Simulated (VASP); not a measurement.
Input of a VASP 6.6.1 run:

File INCAR:

```
PREC = Accurate ; ENCUT = 600
EDIFF = 1E-7 ; ISMEAR = 0
SIGMA = 0.2 ; LREAL = False
LASPH = True ; NELM = 120
ALGO = Normal ; ISIF = 3
LWAVE = False ; LCHARG = False
GGA = PE ; IBRION = 2
NSW = 36 ; EDIFFG = -0.08
GGA_COMPAT = False ; NELMIN = 4
```

Contents of KPOINTS:

```
regular mesh
0
Gamma
  6 6 6
```

File POSCAR:

```
NbC2
1.0
    3.9137644500      0.0000000000      0.0000000000
   -1.9568822200      3.3894194300      0.0000000000
    0.0000000000      0.0000000000      3.3077980300
Nb C
1 2
Direct
    0.0000000000      0.0000000000      0.0000000000
    0.3333333300      0.6666666700      0.5000000000
    0.6666666700      0.3333333300      0.5000000000
```

Potentials or basis: VASP PAW PBE potentials, release 64 (Nb_sv, C).

Run with:

```bash
$ cat potpaw_PBE.64/Nb_sv/POTCAR potpaw_PBE.64/C/POTCAR > POTCAR
$ mpirun -np 1 vasp_std > vasp.out
```

Question: Estimate the band gap on the k mesh.

Answer: Zero (an odd number of electrons rules out a gap without spin polarisation).

Question: Estimate the space group after relaxing (to 0.1 Å).

Answer: P6/mmm (No. 191).

Question: What does it give for the relaxed volume?

Answer: 9.06 Å³/atom.

Final structure:
```xyz
3
Lattice="3.2006 0.0000 0.0000 -1.6003 2.7718 0.0000 0.0000 0.0000 3.0651" Properties=species:S:1:pos:R:3 pbc="T T T"
Nb    0.0000    0.0000    0.0000
C     0.0000    1.8479    1.5326
C     1.6003    0.9239    1.5326
```

Caveat: the volume moved by over 15 % at a fixed basis, so the end points are rough; the highest band is partly filled, so the run has too few bands; an odd number of electrons without spin polarisation forces a metal; a magnetic or distorted state may lie lower.

The PBE cell relaxation behind this (3 atoms in its input) took 2 min (wall time) on one MPI rank of Intel Xeon 8481C. The host was shared, so the time is rough.
